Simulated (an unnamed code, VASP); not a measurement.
This is a calculation of WF for the unnamed code.

The input input.yaml:

```yaml
crystal:
  lattice:
    - [1.36589, 0.7886, 5.0696]
    - [-1.36589, 0.7886, 5.0696]
    - [0.0, -1.57719, 5.0696]
  atoms:
    - { symbol: W, position: [0.81412, 0.81412, 0.81412] }
    - { symbol: F, position: [0.93712, 0.93712, 0.93712] }
hamiltonian:
  xc: pbe
  pseudopotentials: { kind: paw }
  dispersion: d4
kpoints:
  mp_grid: { grid: [11, 11, 11] }
scf:
  occupations: { method: fermi_dirac, width: 0.05 }
output:
  forces: true
  stress: true
  eigenvalues: true
relax:
  f_tol: 0.01
  max_steps: 40
  cell: { stress_tol: 0.05 }
```

Potentials or basis: unnamed-code PAW.

The run is started by

```bash
$ dft run input.yaml --threads 2 --pin off --max-ram 5632MiB --backend cpu --events-out ev --progress --plain --runs-dir out
```

Q: Translate it to VASP 6.6.1. Potentials there: VASP PAW PBE potentials, release 64 (W_sv, F).

A: As run (the cutoff follows the program's own potentials):

File INCAR:

```
PREC = Accurate ; ENCUT = 600
EDIFF = 1E-6 ; ISMEAR = -1
SIGMA = 0.05 ; LREAL = F
LASPH = T ; NELM = 60
ALGO = Normal ; ISIF = 3
LWAVE = F ; LCHARG = F
GGA = PE ; IVDW = 13
IBRION = 2 ; NSW = 60
EDIFFG = -0.01
```

KPOINTS

```
regular mesh
0
Gamma
  11 11 11
```

Contents of POSCAR:

```
WF
1.0
    1.3658900000      0.7886000000      5.0696000000
   -1.3658900000      0.7886000000      5.0696000000
    0.0000000000     -1.5771900000      5.0696000000
W F
1 1
Direct
    0.8141200000      0.8141200000      0.8141200000
    0.9371200000      0.9371200000      0.9371200000
```

Potentials or basis: VASP PAW PBE potentials, release 64 (W_sv, F).

Run with:

```console
$ cat potpaw_PBE.64/W_sv/POTCAR potpaw_PBE.64/F/POTCAR > POTCAR
$ mpirun -np 1 vasp_std > vasp.out
```

Both were run:

|  | VASP | unnamed code | unnamed code less VASP |
| --- | --- | --- | --- |
| gap on the k mesh at the Fermi level, each at its own relaxed structure (eV) | none | none | - |
| relaxed volume (Å³/atom) | 14.45 | 14.74 | +0.292 |
| relaxed length of the cell vector where the two differ most in proportion (Å) | 4.777 | 4.861 | +0.0840 |

A gap of «none» marks a metal or a gap that the smearing closes.

Neither program's run includes spin-orbit coupling. Noted on the unnamed code's run: the plane-wave basis is chosen anew once the cell has moved, so the energies of steps on either side of that aren't comparable.

Cost of the runs:

- unnamed code: 40 s of wall time on 2 threads of an Arm Neoverse V2, started by `dft run input.yaml --threads 2 --pin off --max-ram 5632MiB --backend cpu --events-out ev --progress --plain --runs-dir out`.

Each run was timed once on a host shared with other jobs, which can slow it. The unnamed code's time covers its whole relaxation, of 10 steps. The unnamed code was a development build. These times show the scale of the cost.
